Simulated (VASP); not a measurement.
# InGaAs2 (P-4m2) in VASP: relaxation of the atoms with PBEsol

Aim: the relaxation of the atoms of InGaAs2 with PBEsol.

All numbers are computed with VASP 6.6.1; they aren't measurements. Logs are shortened: lines on timing, memory, paths and dates and some standing lists are left out, and cuts for length are marked.

## Step 1: The cell of the first run

It takes space group P-4m2 (No. 115, tetragonal). The conventional cell has a = 4.141 Å, b = 4.141 Å, c = 5.856 Å, α = 90.00°, β = 90.00°, γ = 90.00°. Ga (site symmetry -4m2) has 4 As at 2.54 Å within 3.3 Å. In (site symmetry -4m2) has 4 As at 2.54 Å within 3.3 Å. As (site symmetry 2mm) has 2 Ga at 2.54 Å and 2 In at 2.54 Å within 3.3 Å.

## Step 2: Relaxation of the atoms, PBEsol

Input file INCAR:

```
SYSTEM = InGaAs2
  ALGO = Normal
  EDIFF = 1E-6
  EDIFFG = -0.005
  ENCUT = 520
  GGA = PS
  IBRION = 2
  ISIF = 2
  ISMEAR = 0
  KPAR = 4
  LASPH = .True.
  LCHARG = .False.
  LREAL = Auto
  LWAVE = .False.
  NELM = 80
  NSW = 80
  PREC = Accurate
  SIGMA = 0.01
```

Input file KPOINTS:

```
k-points
0
Gamma
  3 3 3
  0 0 0
```

Input file POSCAR:

```
InGaAs2
1.0
    0.0000000000      5.8558000000      5.8558000000
    5.8558000000      0.0000000000      5.8558000000
    5.8558000000      5.8558000000      0.0000000000
Ga In As
4 4 8
Direct
    0.0000000000      0.0000000000      0.0000000000
    0.0000000000      0.5000000000      0.0000000000
    0.5000000000      0.0000000000      0.5000000000
    0.5000000000      0.5000000000      0.5000000000
    0.0000000000      0.0000000000      0.5000000000
    0.0000000000      0.5000000000      0.5000000000
    0.5000000000      0.0000000000      0.0000000000
    0.5000000000      0.5000000000      0.0000000000
    0.1250000000      0.1250000000      0.1250000000
    0.1250000000      0.1250000000      0.6250000000
    0.1250000000      0.6250000000      0.1250000000
    0.1250000000      0.6250000000      0.6250000000
    0.6250000000      0.1250000000      0.1250000000
    0.6250000000      0.1250000000      0.6250000000
    0.6250000000      0.6250000000      0.1250000000
    0.6250000000      0.6250000000      0.6250000000
```

Potentials or basis: VASP PAW PBE potentials, release 64 (Ga_d, In_d, As).

Run with:

```
$ cat potpaw_PBE.64/Ga_d/POTCAR potpaw_PBE.64/In_d/POTCAR potpaw_PBE.64/As/POTCAR > POTCAR
$ mpirun -np 4 vasp_std > vasp.out
```

OUTCAR:

```text
SYSTEM = InGaAs2
   EDIFF = 1E-6
   EDIFFG = -0.005
   ENCUT = 520
   GGA = PS
   IBRION = 2
   ISIF = 2
   ISMEAR = 0
   LASPH = .True.
   LREAL = Auto
   NELM = 80
   NSW = 80
   PREC = Accurate

 ion  position               nearest neighbor table
   1  0.000  0.000  0.000-  10 2.54  11 2.54  13 2.54   9 2.54
   2  0.000  0.500  0.000-   9 2.54  12 2.54  15 2.54  11 2.54
   3  0.500  0.000  0.500-  10 2.54  13 2.54  16 2.54  14 2.54
   4  0.500  0.500  0.500-  12 2.54  14 2.54  15 2.54  16 2.54
   5  0.000  0.000  0.500-   9 2.54  12 2.54  14 2.54  10 2.54
   6  0.000  0.500  0.500-  10 2.54  11 2.54  16 2.54  12 2.54
[... 8 lines left out ...]
  15  0.625  0.625  0.125-   2 2.54   4 2.54   7 2.54   8 2.54
  16  0.625  0.625  0.625-   3 2.54   6 2.54   8 2.54   4 2.54

  LATTYP: Found a face centered cubic cell.
 ALAT       =    11.7116000000

  Lattice vectors:

 A1 = (   0.0000000000,   5.8558000000,   5.8558000000)
 A2 = (   5.8558000000,   0.0000000000,   5.8558000000)
 A3 = (   5.8558000000,   5.8558000000,   0.0000000000)

Analysis of symmetry for initial positions (statically):
=====================================================================
 Subroutine PRICEL returns following result:

  LATTYP: Found a simple tetragonal cell.
 ALAT       =     4.1406758893
 C/A-ratio  =     1.4142135624

  Lattice vectors:

 A1 = (  -2.9279000000,   0.0000000000,  -2.9279000000)
 A2 = (  -2.9279000000,   0.0000000000,   2.9279000000)
 A3 = (   0.0000000000,   5.8558000000,   0.0000000000)

   4 primitive cells build up your supercell.

 Routine SETGRP: Setting up the symmetry group for a
 face centered cubic supercell.

 Subroutine GETGRP returns: Found  8 space group operations
 (whereof  8 operations were pure point group operations)
 out of a pool of 48 trial point group operations.

The static configuration has the point symmetry D_2d.

Analysis of symmetry for dynamics (positions and initial velocities):
=====================================================================
 Subroutine PRICEL returns following result:

  LATTYP: Found a simple tetragonal cell.
 ALAT       =     4.1406758893
 C/A-ratio  =     1.4142135624

  Lattice vectors:

 A1 = (  -2.9279000000,   0.0000000000,  -2.9279000000)
[... 100 lines left out ...]
   NSW    =     80    number of steps for IOM
   IBRION =      2    ionic relax: 0-MD 1-quasi-New 2-CG
   NFREE  =      1    steps in history (QN), initial steepest desc. (CG)
   ISIF   =      2    stress and relaxation
   ISYM   =      2    0-nonsym 1-usesym 2-fastsym
   POTIM  = 0.5000    time-step for ionic-motion
   TEBEG  =    0.0;   TEEND  =   0.0 temperature during run
   PSTRESS=    0.0 pullay stress
   NELECT =     144.0000    total number of electrons
   NUPDOWN=      -1.0000    fix difference up-down
   EMIN   =  10.00;   EMAX   =-10.00  energy-range for DOS
   EFERMI =   0.00;   METHOD = LEGACY
   ISMEAR =     0;   SIGMA  =   0.01  broadening in eV -4-tet -1-fermi 0-gaus
   EFERMI_NEDOS =   21; number of points for ismear=-14 and -15
   IALGO  =     38    algorithm
   IMIX   =      4    mixing-type and parameters
     AMIX     =   0.40;   BMIX     =  1.00
     AMIX_MAG =   1.60;   BMIX_MAG =  1.00
  volume/ion in A,a.u.               =      25.10       169.38
  Fermi-wavevector in a.u.,A,eV,Ry     =   1.163053  2.197851 18.404489  1.352692
  Thomas-Fermi vector in A             =   2.299607
   LORBIT       =      0    0 simple, 1 ext, 2 COOP (PROOUT), +10 PAW based schemes
   GGA     = PS    functional components
   LHFCALC =     F    Hartree Fock is set to
   AEXX    =    0.0000 exact exchange contribution
   IVDW    =     0    specifies the selected vdW correction
   LEPSILON=     F    determine dielectric tensor
   LRPA    =     F    only Hartree local field effects (RPA)
 conjugate gradient relaxation of ions
 non-spin polarized calculation
 Gauss-broadening in eV      SIGMA  =   0.01
  energy-cutoff  :      520.00
  volume of cell :      401.60
 maximum number of plane-waves:     10849
 NGX is ok and might be reduce to    64

--------------------------------------- Ionic step        1  -------------------------------------------

 number of electron     144.0000005 magnetization

 Free energy of the ion-electron system (eV)
  ---------------------------------------------------
  ext. energy  EPLUGINS =         0.00000000
  ---------------------------------------------------
  free energy    TOTEN  =       -69.17852293 eV

  energy without entropy =      -69.17796697  energy(sigma->0) =      -69.17824495

------------------------ aborting loop because EDIFF is reached ----------------------------------------

  FORCE on cell =-STRESS in cart. coord.  units (eV):
  Direction    XX          YY          ZZ          XY          YZ          ZX
  --------------------------------------------------------------------------------------
  -------------------------------------------------------------------------------------
  Total        4.2505928      4.0207852      4.2505928     -0.0000000      0.0000000      0.0000000
  in kB       16.9578733     16.0410487     16.9578733     -0.0000000      0.0000000      0.0000000
  external PRESSURE =      16.6522651 kB  Pullay stress =       0.0000000 kB
[... 187 lines left out ...]
--------------------------------------- Ionic step        5  -------------------------------------------

 number of electron     144.0000010 magnetization

 Free energy of the ion-electron system (eV)
  ---------------------------------------------------
  ext. energy  EPLUGINS =         0.00000000
  ---------------------------------------------------
  free energy    TOTEN  =       -69.82288204 eV

  energy without entropy =      -69.82246412  energy(sigma->0) =      -69.82267308

 E-fermi :   4.1722     XC(G=0):  -9.5132

 val. band max:        4.1721606889   @ k =   0.0000   0.0000   0.0000
 cond. band min:       4.1721610169   @ k =   0.0000   0.0000   0.0000
 fundamental gap:      0.0000003281
 Fermi energy:         4.1721608529

 k-point     1 :       0.0000    0.0000    0.0000
  band No.  band energies     occupation
      1     -10.7357      2.00000
      2     -10.7251      2.00000
      3     -10.7251      2.00000
      4     -10.7189      2.00000
      5     -10.7189      2.00000
      6     -10.6962      2.00000
[... 511 lines left out ...]
     83       7.8489      0.00000
     84       7.8501      0.00000
 [bands above 84 left out]

------------------------ aborting loop because EDIFF is reached ----------------------------------------

  FORCE on cell =-STRESS in cart. coord.  units (eV):
  Direction    XX          YY          ZZ          XY          YZ          ZX
  --------------------------------------------------------------------------------------
  -------------------------------------------------------------------------------------
  Total        1.7640309      2.6979081      1.7640309      0.0000000      0.0000000     -0.0000000
  in kB        7.0376566     10.7633891      7.0376566      0.0000000      0.0000000     -0.0000000
  external PRESSURE =       8.2795674 kB  Pullay stress =       0.0000000 kB
[... 31 lines left out ...]
  FREE ENERGIE OF THE ION-ELECTRON SYSTEM (eV)
  ---------------------------------------------------
  free  energy   TOTEN  =       -69.8228820368 eV

  energy  without entropy=      -69.8224641185  energy(sigma->0) =      -69.82267308

 reached required accuracy - stopping structural energy minimisation
```

Run time: 12 min. Hardware: 4 MPI ranks of Intel Xeon Platinum 8259CL at 2.50GHz (Skylake/Cascade Lake), shared host; peak memory 0.74 GiB.

Results:

```
Free energy                  : -69.8229 eV
Energy gained by relaxing    : 40.3 meV/atom
Ionic steps                  : 5
Pressure after relaxing      : 0.8 GPa
Largest force after relaxing : 0.004 eV/Å
Band gap on the k mesh       : zero (filled and empty bands touch)
```

Forces in eV/Å, atoms in the order of the input:
```
Ga   0.000  0.000  0.000
Ga   0.000  0.000  0.000
Ga   0.000  0.000  0.000
Ga   0.000  0.000  0.000
In   0.000  0.000  0.000
In   0.000  0.000  0.000
In   0.000  0.000  0.000
In   0.000  0.000  0.000
As   0.000  0.004  0.000
As   0.000 -0.004  0.000
As   0.000  0.004  0.000
As   0.000 -0.004  0.000
As   0.000 -0.004  0.000
As   0.000  0.004  0.000
As   0.000 -0.004  0.000
As   0.000  0.004  0.000
```

Step by step:
| step | energy change (eV) | largest force (eV/Å) | pressure (GPa) |
| --- | --- | --- | --- |
| 1 | 0.0000 | 1.3719 | 1.67 |
| 2 | -0.5209 | 0.5953 | 1.09 |
| 3 | -0.6443 | 0.0165 | 0.83 |
| 4 | -0.6443 | 0.0103 | 0.81 |
| 5 | -0.6444 | 0.0040 | 0.83 |

Final structure:
```yaml
crystal:
  lattice:
    - [0.00000, 5.85580, 5.85580]
    - [5.85580, 0.00000, 5.85580]
    - [5.85580, 5.85580, 0.00000]
  atoms:
    - { symbol: Ga, position: [0.00000, 0.00000, 0.00000] }
    - { symbol: Ga, position: [0.00000, 0.50000, 0.00000] }
    - { symbol: Ga, position: [0.50000, 0.00000, 0.50000] }
    - { symbol: Ga, position: [0.50000, 0.50000, 0.50000] }
    - { symbol: In, position: [0.00000, 0.00000, 0.50000] }
    - { symbol: In, position: [0.00000, 0.50000, 0.50000] }
    - { symbol: In, position: [0.50000, 0.00000, 0.00000] }
    - { symbol: In, position: [0.50000, 0.50000, 0.00000] }
    - { symbol: As, position: [0.11487, 0.13513, 0.11487] }
    - { symbol: As, position: [0.13513, 0.11487, 0.63513] }
    - { symbol: As, position: [0.11487, 0.63513, 0.11487] }
    - { symbol: As, position: [0.13513, 0.61487, 0.63513] }
    - { symbol: As, position: [0.63513, 0.11487, 0.13513] }
    - { symbol: As, position: [0.61487, 0.13513, 0.61487] }
    - { symbol: As, position: [0.63513, 0.61487, 0.13513] }
    - { symbol: As, position: [0.61487, 0.63513, 0.61487] }
```

Levels at points of the mesh, in eV from the Fermi level:
```
           k point  band 70  band 71  band 72  band 73  band 74  band 75
(0.00, 0.00, 0.00)    -0.16    -0.11     0.00     0.00     0.56     0.56
```

Caveat: semilocal functionals underestimate gaps, and a narrow one can read as zero; the PAW data sets were made with another functional, which shifts forces and pressure a little; spin-orbit coupling is left out, which moves the levels of the heavy elements.
